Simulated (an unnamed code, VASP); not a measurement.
## Two plane-wave programs on B3N2

```
CELL_PARAMETERS angstrom
3.70610 0.00000 0.00000
0.00000 3.70610 0.00000
0.00000 0.00000 3.70610
ATOMIC_POSITIONS crystal
B 0.00000 0.50000 0.50000
B 0.50000 0.00000 0.50000
B 0.50000 0.50000 0.00000
N 0.00000 0.00000 0.00000
N 0.50000 0.50000 0.50000
```

Alike in both runs: task relaxation of cell and atoms; functional PBE; k mesh 6 × 6 × 6; occupations gaussian, width 0.1 eV; no spin polarisation.

```csv
,VASP,unnamed code
version,VASP 6.6.1,unnamed code
potentials or method,"VASP PAW PBE potentials, release 64 (B, N), cutoff 600 eV","scalar-relativistic, plane waves, PAW"
valence electrons in the cell,19,19
```

```tsv
	VASP	unnamed code	unnamed code less VASP
gap on the k mesh at the Fermi level, each at its own relaxed structure (eV)	none	none	-
relaxed volume (Å³/atom)	7.56	7.54	-0.021
relaxed cell length with the largest relative difference (Å)	3.356	3.353	-0.0031
```

A gap of «none» marks a metal or a gap that the smearing closes.

Noted on VASP's run: the volume moved by over 15 %.

How long it took:

- unnamed code: 7.9 s of wall time on 1 thread of an Arm Neoverse V1, started by `dft run input.yaml --threads 1 --pin off --max-ram 2048MiB --backend cpu --events-out ev --progress --plain --runs-dir out`.

Each time is that of a single run on a shared host, so it is rough. The unnamed code's time covers its whole relaxation, of 7 steps. The unnamed code was a development build. These times show the scale of the cost.
